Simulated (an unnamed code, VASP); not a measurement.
Two plane-wave programs on Co

```xyz
2
Lattice="2.4874 0.0000 0.0000 -1.2437 2.1541 0.0000 0.0000 0.0000 4.0633" Properties=species:S:1:pos:R:3 pbc="T T T"
Co    0.0000    1.4361    3.0074
Co    1.2437    0.7180    1.0559
```

Alike in both runs: task relaxation of cell and atoms; functional PBEsol; dispersion D4; k mesh 12 × 12 × 7; occupations fermi-dirac, width 0.05 eV; collinear spin.

|  | VASP | unnamed code |
| --- | --- | --- |
| version | VASP 6.6.1 | unnamed code |
| potentials or method | VASP PAW PBE potentials, release 64 (Co) | unnamed-code PAW |
| plane-wave cutoff (eV) | 600 | 420 |
| valence electrons in the cell | 18 | 34 |

VASP gave:

* gap on the k mesh at the Fermi level, each at its own relaxed structure (eV): none
* net moment per atom (μB): 1.53
* size of the moment on the site where the two differ most (μB): 1.53
* relaxed volume (Å³/atom): 10.16
* relaxed length of the cell vector where the two differ most in proportion (Å): 2.441

Q: What did the unnamed code give for the same quantities?

A: gap on the k mesh at the Fermi level, each at its own relaxed structure (eV): none; net moment per atom (μB): 1.54; size of the moment on the site where the two differ most (μB): 1.60; relaxed volume (Å³/atom): 10.21; relaxed length of the cell vector where the two differ most in proportion (Å): 2.445.

VASP's potentials were made for PBE, not for PBEsol. Site moments also hang on the region over which each program counts them. A gap of «none» marks a metal or a gap that the smearing closes. VASP's potentials hold 18 valence electrons a cell and the unnamed code's 34, so a difference there can come from the potentials and not from the codes.

Noted on the unnamed code's run: the plane-wave basis is chosen anew once the cell has moved, so the energies of steps on either side of that aren't comparable.

Run times:

- unnamed code: 75 s of wall time on 2 threads of an Intel Xeon at 2.5 GHz (Skylake/Cascade Lake), started by `dft run input.yaml --threads 2 --pin off --max-ram 5632MiB --backend cpu --events-out ev --progress --plain --runs-dir out`.

Each time is that of a single run on a shared host, so it is rough. The unnamed code's time covers its whole relaxation, of 8 steps. The unnamed code was a development build. These times show the scale of the cost.
